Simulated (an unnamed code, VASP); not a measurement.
## MoSeO: VASP beside the unnamed code

Contents of INCAR:

```
SYSTEM = MoSeO
PREC = Accurate
ENCUT = 520
EDIFF = 1E-6
ISMEAR = 0
SIGMA = 0.01
LREAL = .FALSE.
LASPH = .TRUE.
NELM = 120
ALGO = Normal
ISIF = 2
LWAVE = .FALSE.
LCHARG = .FALSE.
LDIPOL = .TRUE.
IDIPOL = 3
DIPOL = 0.5 0.5 0.298
GGA = PE
NBANDS = 20
GGA_COMPAT = .FALSE.
NELMDL = -8
```

Contents of KPOINTS:

```
regular mesh
0
G
  8 8 1
  0 0 0
```

POSCAR

```
MoSeO
1.0
    3.0577182071      0.0000000000      0.0000000000
   -1.5288591036      2.6480616449      0.0000000000
    0.0000000000      0.0000000000     30.1549739584
Mo O Se
1 1 1
Direct
    0.3333333333      0.6666666667      0.3056664752
    0.6666666667      0.3333333333      0.3422271493
    0.6666666667      0.3333333333      0.2474810502
```

Input for the unnamed code:

```yaml
crystal:
  lattice:
    - [3.0577182071, 0.0, 0.0]
    - [-1.5288591036, 2.6480616449, 0.0]
    - [0.0, 0.0, 30.1549739584]
  atoms:
    - { symbol: Mo, position: [0.3333333333, 0.6666666667, 0.3056664752] }
    - { symbol: O, position: [0.6666666667, 0.3333333333, 0.3422271493] }
    - { symbol: Se, position: [0.6666666667, 0.3333333333, 0.2474810502] }
  periodic: [true, true, false]
kpoints:
  mp_grid: { grid: [8, 8, 1] }
hamiltonian:
  xc: pbe
scf:
  occupations: { method: fixed }
  n_extra_bands: 4
output:
  forces: true
  stress: true
  eigenvalues: true
```

Alike in both runs: task single point; functional PBE; k mesh 8 × 8 × 1; no spin polarisation.

|  | VASP | unnamed code |
| --- | --- | --- |
| version | VASP 6.6.1 | unnamed code |
| potentials or method | VASP PAW PBE potentials, release 64 (Mo_sv, O, Se) | plane waves |
| plane-wave cutoff (eV) | 520 | 420 |
| occupations | gaussian, width 0.01 eV | fixed |
| valence electrons in the cell | 26 | 36 |

|  | VASP | unnamed code | unnamed code less VASP |
| --- | --- | --- | --- |
| gap on the k mesh at the Fermi level (eV) | 0.89 | 0.89 | -0.001 |
| rms of the force components (eV/Å) | 0.167 | 0.145 | -0.0220 |

Atom by atom the forces differ by 0.022 eV/Å (rms over components). VASP's potentials hold 26 valence electrons a cell and the unnamed code's 36, so a difference there can come from the potentials and not from the codes.

How long it took:

|  | VASP | unnamed code |
| --- | --- | --- |
| wall time | not given | 2.4 s |
| run on | 1 core | 4 threads |
| processor | Intel Xeon 8481C | Arm Neoverse V1 |
| launch command | `mpirun -np 1 vasp_std > vasp.out` | `dft run input.yaml --threads 4 --pin off --max-ram 4608MiB --backend cpu --events-out ev --progress --plain --runs-dir out` |

Each run was timed once on a shared host, so it is rough. A run may also have computed things that aren't shown. The unnamed code was a development build.
